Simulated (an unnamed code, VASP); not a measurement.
# One calculation of ScGa2N3, two programs

The input INCAR:

```
  ALGO = Normal
  EDIFF = 1E-7
  EDIFFG = -0.08
  ENCUT = 600
  GGA = PE
  IBRION = 2
  ISIF = 3
  ISMEAR = 0
  LASPH = T
  LCHARG = F
  LREAL = F
  LWAVE = F
  NELM = 80
  NSW = 36
  PREC = Accurate
  SIGMA = 0.15
```

The input KPOINTS:

```
k-points
0
Gamma
  4 4 4
```

File POSCAR:

```
ScGa2N3
1.0
   -1.6330329700      2.3117623000      4.8990989000
    1.6330329700     -2.3117623000      4.8990989000
    1.6330329700      2.3117623000     -4.8990989000
Sc Ga N
1 2 3
Direct
    0.0000000000      0.0000000000      0.0000000000
    0.6667000000      0.6667000000      0.0000000000
    0.3333000000      0.3333000000      0.0000000000
    0.8333000000      0.3333000000      0.5000000000
    0.1667000000      0.6667000000      0.5000000000
    0.5000000000      0.0000000000      0.5000000000
```

Input for the unnamed code:

```yaml
crystal:
  lattice:
    - [-1.63303297, 2.3117623, 4.8990989]
    - [1.63303297, -2.3117623, 4.8990989]
    - [1.63303297, 2.3117623, -4.8990989]
  atoms:
    - { symbol: Sc, position: [0.0, 0.0, 0.0] }
    - { symbol: Ga, position: [0.6667, 0.6667, 0.0] }
    - { symbol: Ga, position: [0.3333, 0.3333, 0.0] }
    - { symbol: "N", position: [0.8333, 0.3333, 0.5] }
    - { symbol: "N", position: [0.1667, 0.6667, 0.5] }
    - { symbol: "N", position: [0.5, 0.0, 0.5] }
basis:
  ecutwfc: 420
kpoints:
  mp_grid: { grid: [4, 4, 4] }
hamiltonian:
  xc: pbe
scf:
  occupations: { method: gaussian, width: 0.15 }
  lower_state_search: "off"
output:
  forces: true
  stress: true
  eigenvalues: true
relax:
  adjacent_minimum: "off"
  f_tol: 0.08
  max_steps: 16
  cell: { stress_tol: 0.8 }
```

Alike in both runs: task relaxation of cell and atoms; functional PBE; k mesh 4 × 4 × 4; occupations gaussian, width 0.15 eV; no spin polarisation.

|  | VASP | unnamed code |
| --- | --- | --- |
| version | VASP 6.6.1 | unnamed code |
| potentials or method | VASP PAW PBE potentials, release 64 (Sc_sv, Ga_d, N), cutoff 600 eV | scalar-relativistic, plane waves, PAW |
| valence electrons in the cell | 52 | 52 |

|  | VASP | unnamed code | unnamed code less VASP |
| --- | --- | --- | --- |
| gap on the k mesh at the Fermi level, each at its own relaxed structure (eV) | 1.48 | 1.52 | +0.037 |
| relaxed volume (Å³/atom) | 10.44 | 10.40 | -0.039 |
| relaxed cell length with the largest relative difference (Å) | 5.308 | 5.296 | -0.0114 |

The k mesh is coarse, so the values compare programs but aren't converged. Noted on VASP's run: the volume moved by over 15 %.

Run times:

- unnamed code: 27 s of wall time on 1 thread of an AMD EPYC 7R43 (Zen 3), started by `dft run input.yaml --threads 1 --pin off --max-ram 2560MiB --backend cpu --events-out ev --progress --plain --runs-dir out`.

Each time is that of a single run on a shared host, so it is rough. The unnamed code's time covers its whole relaxation, of 7 steps. The unnamed code was a development build.
